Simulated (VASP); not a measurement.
Wanted: the native input for a VASP 6.6.1 run.

* Task: single point
* Functional: PBE
* Dispersion: D3(BJ)
* Potentials or basis: VASP PAW PBE potentials, release 64 (Hf_pv, S, O, C)
* Cutoff: 520 eV
* k mesh: 9 × 9 × 1
* Occupations: gaussian, width 0.05 eV
* Spin: no spin polarisation
* Dipole correction: yes
* Further INCAR settings: ALGO = Normal; EDIFF = 1e-06; NBANDS = 24; NELMDL = -8

The structure of HfCS2O lies in POSCAR:

```
HfCS2O
1.0
    3.5128933307      0.0000000000      0.0000000000
   -1.7564466654      3.0422548652      0.0000000000
    0.0000000000      0.0000000000     22.0900026297
Hf S O C
1 2 1 1
Direct
    0.0000000000      0.0000000000      0.2521503238
    0.3333333333      0.6666666667      0.3232232585
    0.3333333333      0.6666666667      0.1810773890
    1.0000000000      1.0000000000      0.4816659739
    1.0000000000      1.0000000000      0.5337257232
```

These files were run (other wordings do the same):

INCAR

```
SYSTEM = HfCS2O
PREC = Accurate
ENCUT = 520
EDIFF = 1E-6
ISMEAR = 0
SIGMA = 0.05
LREAL = .FALSE.
LASPH = .TRUE.
NELM = 120
ALGO = Normal
ISIF = 2
LWAVE = .FALSE.
LCHARG = .FALSE.
LDIPOL = .TRUE.
IDIPOL = 3
DIPOL = 0.5 0.5 0.354
GGA = PE
IVDW = 12
NBANDS = 24
GGA_COMPAT = .FALSE.
NELMDL = -8
```

KPOINTS

```
regular mesh
0
G
  9 9 1
  0 0 0
```

Potentials or basis: VASP PAW PBE potentials, release 64 (Hf_pv, S, O, C).

The run is started by

```sh
$ cat potpaw_PBE.64/Hf_pv/POTCAR potpaw_PBE.64/S/POTCAR potpaw_PBE.64/O/POTCAR potpaw_PBE.64/C/POTCAR > POTCAR
$ mpirun -np 1 vasp_std > vasp.out
```

It gave:

- Largest force: 0.736 eV/Å
- Band gap on the k mesh: 1.10 eV (least direct gap 1.43 eV)
- Dispersion energy per atom: -0.171 eV

Caveat: spin-orbit coupling is left out, which moves the levels of the heavy elements.

Run time: 3.8 min on 1 thread of Intel Xeon 8259CL, with other jobs on the host, peak memory 0.41 GiB.
